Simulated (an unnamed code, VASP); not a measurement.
## InB3As4 in VASP and in the unnamed code

POSCAR

```
InB3As4
1.0
    3.5373422466      0.0000000000      0.0000000000
    0.0000000000      7.3320921414      0.0000000000
    0.0000000000      0.0000000000      5.1619287825
B As In
3 4 1
Direct
    0.0000000000      0.7741398257     -0.0015188226
    0.5000000000      0.0000000000      0.4895648292
    0.0000000000      0.2258601743     -0.0015188226
    0.5000000000      0.7879426182      0.2258411495
    0.0000000000      0.0000000000      0.7261353641
    0.5000000000      0.2120573818      0.2258411495
    0.0000000000      0.5000000000      0.8412356359
    0.5000000000      0.5000000000      0.4944195173
```

INCAR.step1

```
SYSTEM = InB3As4
PREC     = Accurate       ! precision mode
ENCUT    = 520            ! plane-wave cutoff, eV
EDIFF    = 1E-5           ! SCF threshold, eV
ISMEAR   = -1             ! smearing method
SIGMA    = 0.02           ! smearing width, eV
LREAL    = .FALSE.        ! projectors in reciprocal space
LASPH    = .TRUE.         ! aspherical terms in the spheres
NELM     = 80             ! most SCF steps
ALGO     = Normal         ! electronic algorithm
ISIF     = 2              ! what is computed and relaxed
LWAVE    = .TRUE.         ! write WAVECAR
LCHARG   = .FALSE.        ! write CHGCAR
GGA      = PE             ! functional
NBANDS   = 31             ! bands
KPAR     = 2
```

INCAR.step2

```
SYSTEM = InB3As4
PREC     = Accurate       ! precision mode
ENCUT    = 520            ! plane-wave cutoff, eV
EDIFF    = 1E-6           ! SCF threshold, eV
ISMEAR   = -1             ! smearing method
SIGMA    = 0.02           ! smearing width, eV
LREAL    = .FALSE.        ! projectors in reciprocal space
LASPH    = .TRUE.         ! aspherical terms in the spheres
NELM     = 80             ! most SCF steps
ALGO     = Normal         ! electronic algorithm
ISIF     = 2              ! what is computed and relaxed
LWAVE    = .FALSE.        ! write WAVECAR
LCHARG   = .FALSE.        ! write CHGCAR
GGA      = PE             ! functional
LHFCALC  = .TRUE.         ! exact exchange
HFSCREEN = 0.2079         ! screening, 1/A
PRECFOCK = Fast         
ISTART   = 1            
NBANDS   = 31             ! bands
KPAR     = 2
```

File KPOINTS:

```
Automatic mesh
0
G
  4 2 4
  0 0 0
```

Input for the unnamed code:

```yaml
crystal:
  lattice:
    - [3.5373422466, 0.0, 0.0]
    - [0.0, 7.3320921414, 0.0]
    - [0.0, 0.0, 5.1619287825]
  atoms:
    - { symbol: B, position: [0.0, 0.7741398257, -0.0015188226] }
    - { symbol: As, position: [0.5, 0.7879426182, 0.2258411495] }
    - { symbol: B, position: [0.5, 0.0, 0.4895648292] }
    - { symbol: As, position: [0.0, 0.0, 0.7261353641] }
    - { symbol: B, position: [0.0, 0.2258601743, -0.0015188226] }
    - { symbol: As, position: [0.5, 0.2120573818, 0.2258411495] }
    - { symbol: In, position: [0.5, 0.5, 0.4944195173] }
    - { symbol: As, position: [0.0, 0.5, 0.8412356359] }
kpoints:
  mp_grid: { grid: [4, 2, 4] }
  band_path:
    path:
      - [0.0, 0.0, 0.0]
      - [0.5, 0.0, 0.0]
      - [0.5, 0.5, 0.0]
      - [0.0, 0.5, 0.0]
      - [0.0, 0.0, 0.5]
      - [0.5, 0.0, 0.5]
      - [0.5, 0.5, 0.5]
      - [0.0, 0.5, 0.5]
      - [0.0, 0.0, 0.2]
    npoints: 1
hamiltonian:
  xc: hse06
scf:
  occupations: { method: fermi_dirac, width: 0.02 }
  n_extra_bands: 6
output:
  forces: true
  stress: true
  eigenvalues: true
```

Alike in both runs: task single point; functional HSE06; k mesh 4 × 2 × 4; occupations fermi-dirac, width 0.02 eV; no spin polarisation.

```csv
,VASP,unnamed code
version,VASP 6.6.1,unnamed code
potentials or method,"VASP PAW PBE potentials, release 64 (B, As, In_d)","plane waves, PAW"
plane-wave cutoff (eV),520,420
valence electrons in the cell,42,82
```

The unnamed code gave:

| Item | Value |
| --- | --- |
| pressure (GPa) | -0.6 |
| rms of the force components (eV/Å) | 0.072 |

Question: Estimate VASP's values.

Answer: Pressure (GPa): -0.8; rms of the force components (eV/Å): 0.074.

VASP's potentials hold 42 valence electrons a cell and the unnamed code's 82, so a difference there can come from the potentials and not from the codes. The unnamed code's warnings: stress exchange threshold loose, stress scf threshold loose.

The k mesh is coarse, so the values compare programs but aren't converged.

Cost of the runs:

- unnamed code: 112 s of wall time on 4 threads of an Arm Neoverse V2, started by `dft run input.yaml --threads 4 --pin off --max-ram 6451MiB --backend cpu --events-out ev --progress --plain --runs-dir out`.

Each time is that of a single run on a shared host, so it is rough. A run may also have computed things that aren't shown. The unnamed code was a development build. These times show the scale of the cost.
